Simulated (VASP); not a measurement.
A run of VASP 6.6.1 is set up as follows.

INCAR

```
SYSTEM = FrS
PREC     = Accurate       ! precision mode
ENCUT    = 500            ! plane-wave cutoff, eV
EDIFF    = 1E-6           ! SCF threshold, eV
ISMEAR   = 0              ! smearing method
SIGMA    = 0.05           ! smearing width, eV
LREAL    = .FALSE.        ! projectors in reciprocal space
LASPH    = .TRUE.         ! aspherical terms in the spheres
NELM     = 120            ! most SCF steps
ALGO     = Normal         ! electronic algorithm
ISIF     = 2              ! what is computed and relaxed
LWAVE    = .FALSE.        ! write WAVECAR
LCHARG   = .FALSE.        ! write CHGCAR
GGA      = PS             ! functional
NBANDS   = 14             ! bands
GGA_COMPAT= .FALSE.
```

The input KPOINTS:

```
regular mesh
0
G
  4 4 4
  0 0 0
```

File POSCAR:

```
FrS
1.0
    4.5368666673      0.0000000000      0.0000000000
    0.0000000000      4.5368666673      0.0000000000
    0.0000000000      0.0000000000      4.5368666673
Fr S
1 1
Direct
    0.0000000000      0.0000000000      0.0000000000
    0.5000000000      0.5000000000      0.5000000000
```

Potentials or basis: VASP PAW PBE potentials, release 64 (Fr_sv, S).

Launch:

```sh
$ cat potpaw_PBE.64/Fr_sv/POTCAR potpaw_PBE.64/S/POTCAR > POTCAR
$ mpirun -np 1 vasp_std > vasp.out
```

(1) Estimate the band gap on the k mesh.

(2) What does it give for the pressure?

Results:

(1) zero (an odd number of electrons rules out a gap without spin polarisation).

(2) -2.6 GPa.

Caveat: the PAW data sets were made with another functional, which shifts forces and pressure a little; spin-orbit coupling is left out, which moves the levels of the heavy elements; an odd number of electrons without spin polarisation forces a metal; a magnetic or distorted state may lie lower.

Timing: the PBEsol single point behind this (2 atoms in its input) took 12 s on one MPI rank of AMD EPYC 7R13 (Zen 3). The host was shared with other jobs.
